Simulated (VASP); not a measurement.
Write the native input for VASP 6.6.1 that does the following.

* Task: single point
* Functional: PBE
* Potentials or basis: VASP PAW PBE potentials, release 64 (Zn, C)
* Cutoff: 520 eV
* k mesh: 18 × 18 × 6
* Occupations: gaussian, width 0.1 eV
* Spin: no spin polarisation
* Dipole correction: no
* Further INCAR settings: ALGO = Normal; EDIFF = 1e-07; NBANDS = 26

The structure of Zn2C3 lies in POSCAR:

```
Zn2C3
1.0
    2.6761496238      0.0000000000      0.0000000000
   -1.3380748119      2.3176135586      0.0000000000
    0.0000000000      0.0000000000      7.6079069934
Zn C
2 3
Direct
    0.3333333333      0.6666666667      0.1967444288
    0.6666666667      0.3333333333      0.8032555712
    0.0000000000      0.0000000000      0.0000000000
    0.3333333333      0.6666666667      0.4773228000
    0.6666666667      0.3333333333      0.5226772000
```

One way to write it, as run:

INCAR

```
ALGO = Normal
EDIFF = 1E-7
ENCUT = 520
GGA = PE
ISIF = 2
ISMEAR = 0
LASPH = T
LCHARG = F
LREAL = F
LWAVE = F
NBANDS = 26
NELM = 100
PREC = Accurate
SIGMA = 0.1
```

KPOINTS

```
k-points
0
Gamma
  18 18 6
```

Potentials or basis: VASP PAW PBE potentials, release 64 (Zn, C).

The run is started by

```bash
$ cat potpaw_PBE.64/Zn/POTCAR potpaw_PBE.64/C/POTCAR > POTCAR
$ mpirun -np 1 vasp_std > vasp.out
```

It gave:

```yaml
Pressure: 0.7 GPa
Largest_force: 0.030 eV/Å
Band_gap_on_the_k_mesh: zero (bands 18 and 19 overlap by 4.64 eV)
```

Run time: 2.3 min on 1 thread of Intel(R) Xeon(R) 6975P-C (Granite Rapids) (shared host), peak memory 0.31 GiB.
